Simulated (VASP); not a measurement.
# PbSe (Fm-3m) in VASP: notebook, part 2 of 2

VASP 6.6.1. Earlier steps stand in the parts before.

### 3 Single point, LDA

This run uses another cell than the first one, of 28.65 Å³/atom.

Contents of INCAR:

```
SYSTEM = PbSe
ALGO = Normal
EDIFF = 1E-6
ENCUT = 500
GGA_COMPAT = .False.
ISIF = 2
ISMEAR = 0
LASPH = .True.
LCHARG = .True.
LELF = .True.
LREAL = .False.
LVHAR = .True.
LWAVE = .False.
NBANDS = 17
NELM = 120
PREC = Accurate
SIGMA = 0.1
```

Contents of KPOINTS:

```
k-points
0
Gamma
  6 6 6
  0 0 0
```

Contents of POSCAR:

```
PbSe
1.0
    0.0000000000      3.0600000000      3.0600000000
    3.0600000000      0.0000000000      3.0600000000
    3.0600000000      3.0600000000      0.0000000000
Pb Se
1 1
Direct
    0.0000000000      0.0000000000      0.0000000000
    0.5000000000      0.5000000000      0.5000000000
```

Potentials or basis: VASP PAW LDA potentials, release 64 (Pb_d, Se).

Command:

```bash
$ cat potpaw_LDA.64/Pb_d/POTCAR potpaw_LDA.64/Se/POTCAR > POTCAR
$ mpirun -np 1 vasp_std > vasp.out
```

OUTCAR:

```text
SYSTEM = PbSe
   EDIFF = 1E-6
   ENCUT = 500
   ISIF = 2
   ISMEAR = 0
   LASPH = .True.
   LREAL = .False.
   NELM = 120
   PREC = Accurate

 ion  position               nearest neighbor table
   1  0.000  0.000  0.000-   2 3.06   2 3.06   2 3.06   2 3.06   2 3.06   2 3.06
   2  0.500  0.500  0.500-   1 3.06   1 3.06   1 3.06   1 3.06   1 3.06   1 3.06

  LATTYP: Found a face centered cubic cell.
 ALAT       =     6.1200000000

  Lattice vectors:

 A1 = (   0.0000000000,   3.0600000000,   3.0600000000)
 A2 = (   3.0600000000,   0.0000000000,   3.0600000000)
 A3 = (   3.0600000000,   3.0600000000,   0.0000000000)

Analysis of symmetry for initial positions (statically):
=====================================================================
 Subroutine PRICEL returns:
 Original cell was already a primitive cell.

 Routine SETGRP: Setting up the symmetry group for a
 face centered cubic supercell.

 Subroutine GETGRP returns: Found 48 space group operations
 (whereof 48 operations were pure point group operations)
 out of a pool of 48 trial point group operations.

The static configuration has the point symmetry O_h .

Analysis of symmetry for dynamics (positions and initial velocities):
=====================================================================
 Subroutine PRICEL returns:
 Original cell was already a primitive cell.

 Routine SETGRP: Setting up the symmetry group for a
 face centered cubic supercell.

 Subroutine GETGRP returns: Found 48 space group operations
 (whereof 48 operations were pure point group operations)
 out of a pool of 48 trial point group operations.

The dynamic configuration has the point symmetry O_h .

 Subroutine INISYM returns: Found 48 space group operations
 (whereof 48 operations are pure point group operations),
 and found     1 'primitive' translations

[... 99 lines left out ...]
   EFERMI =   0.00;   METHOD = LEGACY
   ISMEAR =     0;   SIGMA  =   0.10  broadening in eV -4-tet -1-fermi 0-gaus
   EFERMI_NEDOS =   21; number of points for ismear=-14 and -15
   IALGO  =     38    algorithm
   IMIX   =      4    mixing-type and parameters
     AMIX     =   0.40;   BMIX     =  1.00
     AMIX_MAG =   1.60;   BMIX_MAG =  1.00
  volume/ion in A,a.u.               =      28.65       193.36
  Fermi-wavevector in a.u.,A,eV,Ry     =   1.152622  2.178139 18.075836  1.328536
  Thomas-Fermi vector in A             =   2.289271
   LORBIT       =      0    0 simple, 1 ext, 2 COOP (PROOUT), +10 PAW based schemes
   GGA     = CA    functional components
   LHFCALC =     F    Hartree Fock is set to
   AEXX    =    0.0000 exact exchange contribution
   IVDW    =     0    specifies the selected vdW correction
   LEPSILON=     F    determine dielectric tensor
   LRPA    =     F    only Hartree local field effects (RPA)
 non-spin polarized calculation
 Gauss-broadening in eV      SIGMA  =   0.10
  energy-cutoff  :      500.00
  volume of cell :       57.31
 maximum number of plane-waves:      1464
   NGX = 15   NGY = 15   NGZ = 15

 number of electron      19.9999997 magnetization

 Free energy of the ion-electron system (eV)
  ---------------------------------------------------
  ext. energy  EPLUGINS =         0.00000000
  ---------------------------------------------------
  free energy    TOTEN  =        -9.44962498 eV

  energy without entropy =       -9.44854525  energy(sigma->0) =       -9.44908511

 E-fermi :   4.9949     XC(G=0):  -9.8495

 val. band max:        4.9136301715   @ k =   0.5000   0.0000   0.0000
 cond. band min:       5.0761429808   @ k =   0.5000   0.0000   0.0000
 fundamental gap:      0.1625128093
 Fermi energy:         4.9948865758

 k-point     1 :       0.0000    0.0000    0.0000
  band No.  band energies     occupation
      1     -11.8636      2.00000
      2     -11.8636      2.00000
      3     -11.8614      2.00000
      4     -11.8614      2.00000
      5     -11.8614      2.00000
      6      -8.7082      2.00000
[... 297 lines left out ...]
      4     -11.8323      2.00000
      5     -11.8153      2.00000
      6      -7.2370      2.00000
[... 9 lines left out ...]
     16      16.5578      0.00000
     17      17.6001      0.00000

------------------------ aborting loop because EDIFF is reached ----------------------------------------

  FORCE on cell =-STRESS in cart. coord.  units (eV):
  Direction    XX          YY          ZZ          XY          YZ          ZX
  --------------------------------------------------------------------------------------
  -------------------------------------------------------------------------------------
  Total       -0.7391296     -0.7391296     -0.7391296      0.0000000      0.0000000     -0.0000000
  in kB      -20.6650705    -20.6650705    -20.6650705      0.0000000      0.0000000     -0.0000000
  external PRESSURE =     -20.6650705 kB  Pullay stress =       0.0000000 kB

 VOLUME and BASIS-vectors are now :
 -----------------------------------------------------------------------------
  energy-cutoff  :      500.00
  volume of cell :       57.31
      direct lattice vectors                 reciprocal lattice vectors
     0.000000000  3.060000000  3.060000000    -0.163398693  0.163398693  0.163398693
     3.060000000  0.000000000  3.060000000     0.163398693 -0.163398693  0.163398693
     3.060000000  3.060000000  0.000000000     0.163398693  0.163398693 -0.163398693

 POSITION                                       TOTAL-FORCE (eV/Angst)
 -----------------------------------------------------------------------------------
      0.00000      0.00000      0.00000         0.000000      0.000000      0.000000
      3.06000      3.06000      3.06000        -0.000000     -0.000000     -0.000000
 -----------------------------------------------------------------------------------
    total drift:                                0.000000     -0.000000     -0.000000

  FREE ENERGIE OF THE ION-ELECTRON SYSTEM (eV)
  ---------------------------------------------------
  free  energy   TOTEN  =        -9.4496249755 eV

  energy  without entropy=       -9.4485452487  energy(sigma->0) =       -9.44908511
```

OSZICAR:

```text
N       E                     dE             d eps       ncg     rms          rms(c)
DAV:   1     0.155495045852E+03    0.15550E+03   -0.93053E+03   544   0.115E+03
DAV:   2     0.220615012948E+01   -0.15329E+03   -0.14816E+03   576   0.305E+02
DAV:   3    -0.945496924599E+01   -0.11661E+02   -0.11587E+02   706   0.908E+01
DAV:   4    -0.972504168789E+01   -0.27007E+00   -0.26989E+00   679   0.154E+01
DAV:   5    -0.973408076914E+01   -0.90391E-02   -0.90388E-02   809   0.279E+00    0.278E+00
DAV:   6    -0.946050635609E+01    0.27357E+00   -0.70165E-01   825   0.580E+00    0.159E+00
DAV:   7    -0.945151212838E+01    0.89942E-02   -0.90812E-02   668   0.145E+00    0.851E-01
DAV:   8    -0.944997904478E+01    0.15331E-02   -0.91936E-03   674   0.955E-01    0.130E-01
DAV:   9    -0.944962659202E+01    0.35245E-03   -0.23710E-03   793   0.402E-01    0.432E-02
DAV:  10    -0.944962491181E+01    0.16802E-05   -0.14866E-04   640   0.693E-02    0.131E-02
DAV:  11    -0.944962516949E+01   -0.25768E-06   -0.11531E-05   765   0.281E-02    0.436E-03
DAV:  12    -0.944962497549E+01    0.19400E-06   -0.10117E-06   366   0.149E-02
   1 F= -.94496250E+01 E0= -.94490851E+01  d E =-.107973E-02
```

stdout:

```text
POSCAR found type information on POSCAR PbSe
 POSCAR found :  2 types and       2 ions
 scaLAPACK will be used
 LDA part: xc-table for (Slater(with rela. corr.)+CA(PZ))
 , standard interpolation
 POSCAR, INCAR and KPOINTS ok, starting setup
 FFT: planning ... GRIDC
 FFT: planning ... GRID_SOFT
 FFT: planning ... GRID
 WAVECAR not read
 entering main loop
```

Wall time 11 s (1 thread of Intel Xeon 8481C, shared host); peak memory 0.15 GiB.

What came out:

- Free energy: -9.4496 eV
- Pressure: -2.1 GPa
- Band gap on the k mesh: 0.16 eV

Levels at points of the mesh, in eV from the valence-band top:
```csv
k point,band 7,band 8,band 9,band 10,band 11,band 12,band 13,band 14
"(0.00, 0.00, 0.00)",-6.38,-1.87,-1.87,-1.87,4.60,4.60,4.60,6.48
"(0.50, 0.00, 0.00)",-8.86,-1.45,-1.45,0.00,0.16,1.61,1.61,8.41
"(0.50, 0.50, 0.00)",-7.45,-5.02,-3.25,-3.25,3.61,5.51,5.51,5.94
```

Caveat: spin-orbit coupling is left out, which moves the levels of the heavy elements. A k mesh can miss the band edges.
